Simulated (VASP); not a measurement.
Runs of VASP 6.6.1 on InSb. The structure is that of space group F-43m (No. 216), or close to it. The cells are those of the table. 

```csv
task,level,cell,k mesh,cutoff (eV),grid for exact exchange (PRECFOCK),share of exact exchange,screening parameter,gap on the mesh (eV),pressure (GPa)
single point,r2SCAN,"a = 4.543 Å, angles 60.0°, 2 atoms",6 × 6 × 6,550,-,-,-,0.39,(b)
single point,r2SCAN,"a = 4.638 Å, angles 60.0°, 2 atoms",6 × 6 × 6,550,-,-,-,0.01,0.0
single point,r2SCAN,"a = 4.591 Å, angles 60.0°, 2 atoms",6 × 6 × 6,550,-,-,-,(c),1.3
single point,PBE,"a = 4.638 Å, angles 60.0°, 2 atoms",6 × 6 × 6,500,-,-,-,none,(a)
single point,PBE,"a = 4.786 Å, angles 60.0°, 2 atoms",6 × 6 × 6,500,-,-,-,none,-1.9
single point,PBE,"a = 4.598 Å, angles 60.0°, 2 atoms",6 × 6 × 6,500,-,-,-,none,2.6
relaxation of cell and atoms,HSE06,"relaxed from a = 4.638 Å, angles 60.0°, 2 atoms",4 × 4 × 4,600,Normal,0.25,0.2079 1/Å,0.40,0.0
```

Alike in all rows: potentials or basis VASP PAW PBE potentials, release 64 (In_d, Sb); no spin polarisation; smearing fermi-dirac 0.02 eV.

Problem. Fill in the values left out.

Solution. (a) 1.4; (b) 3.0; (c) 0.20.

Caveats: spin-orbit coupling is left out, which moves the levels of the heavy elements; semilocal functionals underestimate gaps, and a narrow one can read as zero (at least some runs); the PAW data sets were made with another functional, which shifts forces and pressure a little (at least some runs); the cell stands under pressure (at least some runs); the smearing spreads over this small gap (at least some runs).

A k mesh can miss the band edges, and the runs leave out spin-orbit coupling on In, Sb.

A gap of «none» marks levels without a gap at the run's occupations.

Wall times with 2 atoms in the input: PBE single point (3 runs), 22 to 27 s each; r2SCAN single point (3 runs), 74 s to 2.7 min each; HSE06 cell relaxation, 51 min. They ran on one MPI rank of Intel Xeon (Emerald Rapids) or Intel Xeon 8481C. Launch command: `mpirun -np 1 vasp_std > vasp.out`. The times give a sense of scale, and aren't a controlled comparison. The hosts were shared with other jobs, which can slow a run.
